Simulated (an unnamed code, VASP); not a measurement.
## MgZn3O4 in VASP and in the unnamed code

INCAR

```
PREC     = Accurate       # precision mode
ENCUT    = 600            # plane-wave cutoff, eV
EDIFF    = 1E-7           # SCF threshold, eV
ISMEAR   = 0              # smearing method
SIGMA    = 0.1            # smearing width, eV
LREAL    = F              # projectors in reciprocal space
LASPH    = T              # aspherical terms in the spheres
NELM     = 120            # most SCF steps
ALGO     = Normal         # electronic algorithm
ISIF     = 3              # what is computed and relaxed
LWAVE    = F              # write WAVECAR
LCHARG   = F              # write CHGCAR
GGA      = PE             # functional
IBRION   = 2              # ionic algorithm
NSW      = 90             # ionic steps
EDIFFG   = -0.04          # ionic threshold
GGA_COMPAT= F            
NELMIN   = 4
```

File KPOINTS:

```
Automatic mesh
0
Gamma
  4 4 6
```

Contents of POSCAR:

```
MgZn3O4
1.0
    3.2514586400     -4.5982569100      0.0000000000
    3.2514586400      4.5982569100      0.0000000000
    0.0000000000      0.0000000000      3.2514586400
Mg Zn O
1 3 4
Direct
    0.5000000000      0.5000000000      0.5000000000
    0.0000000000      0.5000000000      0.0000000000
    0.0000000000      0.0000000000      0.5000000000
    0.5000000000      0.0000000000      0.0000000000
    0.7500000000      0.7500000000      0.0000000000
    0.7500000000      0.2500000000      0.5000000000
    0.2500000000      0.7500000000      0.5000000000
    0.2500000000      0.2500000000      0.0000000000
```

Input for the unnamed code:

```yaml
crystal:
  lattice:
    - [3.25145864, -4.59825691, 0.0]
    - [3.25145864, 4.59825691, 0.0]
    - [0.0, 0.0, 3.25145864]
  atoms:
    - { symbol: Mg, position: [0.5, 0.5, 0.5] }
    - { symbol: Zn, position: [0.0, 0.5, 0.0] }
    - { symbol: Zn, position: [0.0, 0.0, 0.5] }
    - { symbol: Zn, position: [0.5, 0.0, 0.0] }
    - { symbol: O, position: [0.75, 0.75, 0.0] }
    - { symbol: O, position: [0.75, 0.25, 0.5] }
    - { symbol: O, position: [0.25, 0.75, 0.5] }
    - { symbol: O, position: [0.25, 0.25, 0.0] }
basis:
  ecutwfc: 420
kpoints:
  mp_grid: { grid: [4, 4, 6] }
hamiltonian:
  xc: pbe
scf:
  occupations: { method: gaussian, width: 0.1 }
  lower_state_search: "off"
output:
  forces: true
  stress: true
  eigenvalues: true
relax:
  adjacent_minimum: "off"
  f_tol: 0.04
  max_steps: 70
  cell: { stress_tol: 0.4 }
```

Alike in both runs: task relaxation of cell and atoms; functional PBE; k mesh 4 × 4 × 6; occupations gaussian, width 0.1 eV; no spin polarisation.

```csv
,VASP,unnamed code
version,VASP 6.6.1,unnamed code
potentials or method,"VASP PAW PBE potentials, release 64 (Mg, Zn, O)","scalar-relativistic, plane waves, PAW"
plane-wave cutoff (eV),600,420
valence electrons in the cell,62,70
```

```csv
,VASP,unnamed code,unnamed code less VASP
"gap on the k mesh at the Fermi level, each at its own relaxed structure (eV)",1.14,1.19,+0.048
relaxed volume (Å³/atom),10.07,10.02,-0.045
relaxed length of the cell vector where the two differ most in proportion (Å),3.059,3.054,-0.0047
```

VASP's potentials hold 62 valence electrons a cell and the unnamed code's 70, so a difference there can come from the potentials and not from the codes.

Noted on VASP's run: the volume moved by over 15 %.

Run times:

|  | VASP | unnamed code |
| --- | --- | --- |
| wall time | not given | 26 s |
| run on | 1 core | 1 thread |
| processor | virtual AMD Turin | Intel Xeon 6975P-C (Granite Rapids) |
| launch command | `mpirun -np 1 vasp_std > vasp.out` | `dft run input.yaml --threads 1 --pin off --max-ram 2560MiB --backend cpu --events-out ev --progress --plain --runs-dir out` |

Each time is that of a single run on a shared host, so it is rough. The unnamed code's time covers its whole relaxation, of 7 steps. The unnamed code was a development build. These times show the scale of the cost.
